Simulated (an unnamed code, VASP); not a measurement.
One calculation of SiO2, two programs

The input INCAR:

```
  ALGO = Normal
  EDIFF = 1E-8
  ENCUT = 520
  GGA = PE
  GGA_COMPAT = False
  ISIF = 2
  ISMEAR = -1
  LASPH = True
  LCHARG = False
  LEFG = True
  LREAL = False
  LWAVE = False
  NBANDS = 82
  NELM = 120
  PREC = Accurate
  SIGMA = 0.01
```

Contents of KPOINTS:

```
k-points
0
Gamma
  4 4 4
```

Contents of POSCAR:

```
SiO2
1.0
    7.1600000000      0.0000000000      0.0000000000
    0.0000000000      7.1600000000      0.0000000000
    0.0000000000      0.0000000000      7.1600000000
Si O
8 16
Direct
    0.2550000000      0.2550000000      0.2550000000
    0.2450000000      0.7450000000      0.7550000000
    0.7550000000      0.2450000000      0.7450000000
    0.7450000000      0.7550000000      0.2450000000
    0.9920000000      0.9920000000      0.9920000000
    0.5080000000      0.0080000000      0.4920000000
    0.4920000000      0.5080000000      0.0080000000
    0.0080000000      0.4920000000      0.5080000000
    0.1250000000      0.1250000000      0.1250000000
    0.3750000000      0.8750000000      0.6250000000
    0.6250000000      0.3750000000      0.8750000000
    0.8750000000      0.6250000000      0.3750000000
    0.6600000000      0.6600000000      0.0620000000
    0.8400000000      0.3400000000      0.5620000000
    0.1600000000      0.8400000000      0.9380000000
    0.3400000000      0.1600000000      0.4380000000
    0.0620000000      0.6600000000      0.6600000000
    0.5620000000      0.8400000000      0.3400000000
    0.9380000000      0.1600000000      0.8400000000
    0.4380000000      0.3400000000      0.1600000000
    0.6600000000      0.0620000000      0.6600000000
    0.3400000000      0.5620000000      0.8400000000
    0.8400000000      0.9380000000      0.1600000000
    0.1600000000      0.4380000000      0.3400000000
```

Input for the unnamed code:

```yaml
crystal:
  lattice:
    - [7.16, 0.0, 0.0]
    - [0.0, 7.16, 0.0]
    - [0.0, 0.0, 7.16]
  atoms:
    - { symbol: Si, position: [0.255, 0.255, 0.255] }
    - { symbol: Si, position: [0.245, 0.745, 0.755] }
    - { symbol: Si, position: [0.755, 0.245, 0.745] }
    - { symbol: Si, position: [0.745, 0.755, 0.245] }
    - { symbol: Si, position: [0.992, 0.992, 0.992] }
    - { symbol: Si, position: [0.508, 0.008, 0.492] }
    - { symbol: Si, position: [0.492, 0.508, 0.008] }
    - { symbol: Si, position: [0.008, 0.492, 0.508] }
    - { symbol: O, position: [0.125, 0.125, 0.125] }
    - { symbol: O, position: [0.375, 0.875, 0.625] }
    - { symbol: O, position: [0.625, 0.375, 0.875] }
    - { symbol: O, position: [0.875, 0.625, 0.375] }
    - { symbol: O, position: [0.66, 0.66, 0.062] }
    - { symbol: O, position: [0.84, 0.34, 0.562] }
    - { symbol: O, position: [0.16, 0.84, 0.938] }
    - { symbol: O, position: [0.34, 0.16, 0.438] }
    - { symbol: O, position: [0.062, 0.66, 0.66] }
    - { symbol: O, position: [0.562, 0.84, 0.34] }
    - { symbol: O, position: [0.938, 0.16, 0.84] }
    - { symbol: O, position: [0.438, 0.34, 0.16] }
    - { symbol: O, position: [0.66, 0.062, 0.66] }
    - { symbol: O, position: [0.34, 0.562, 0.84] }
    - { symbol: O, position: [0.84, 0.938, 0.16] }
    - { symbol: O, position: [0.16, 0.438, 0.34] }
kpoints:
  mp_grid: { grid: [4, 4, 4] }
scf:
  occupations: { method: fermi_dirac, width: 0.01 }
hamiltonian:
  xc: pbe
  pseudopotentials: { kind: paw }
output:
  forces: true
  stress: true
  populations: true
  efg: { quadrupole_moments_barn: { O: -0.02558 }, contact_densities: true }
```

Alike in both runs: task electric field gradients; functional PBE; k mesh 4 × 4 × 4; occupations fermi-dirac, width 0.01 eV; no spin polarisation.

```csv
,VASP,unnamed code
version,VASP 6.6.1,unnamed code
potentials or method,"VASP PAW PBE potentials, release 64 (Si, O)","plane-wave PAW, scalar-relativistic"
plane-wave cutoff (eV),520,420
valence electrons in the cell,128,128
```

|  | VASP | unnamed code | unnamed code less VASP |
| --- | --- | --- | --- |
| gap on the k mesh at the Fermi level (eV) | 4.16 | 4.18 | +0.021 |
| pressure (GPa) | 3.3 | 3.1 | -0.17 |
| rms of the force components (eV/Å) | 1.618 | 1.603 | -0.0154 |
| size of Vzz on the site where it differs most (V/Å²) | 103.6 | 108.4 | +4.79 |

Atom by atom the forces differ by 0.018 eV/Å (rms over components). With one functional, cell and mesh, what is left measures potentials, basis and numerics.

Cost of the runs:

|  | unnamed code | VASP |
| --- | --- | --- |
| wall time | 9.9 s | not given |
| run on | 4 threads | 1 core |
| processor | Arm Neoverse V2 | Intel Xeon 8259CL |
| launch command | `dft run input.yaml --threads 4 --pin off --max-ram 8192MiB --backend cpu --events-out ev --progress --plain --runs-dir out` | `mpirun -np 1 vasp_std > vasp.out` |

Each time is that of a single run on a shared host, so it is rough. A run may also have computed things that aren't shown. The unnamed code was a development build.
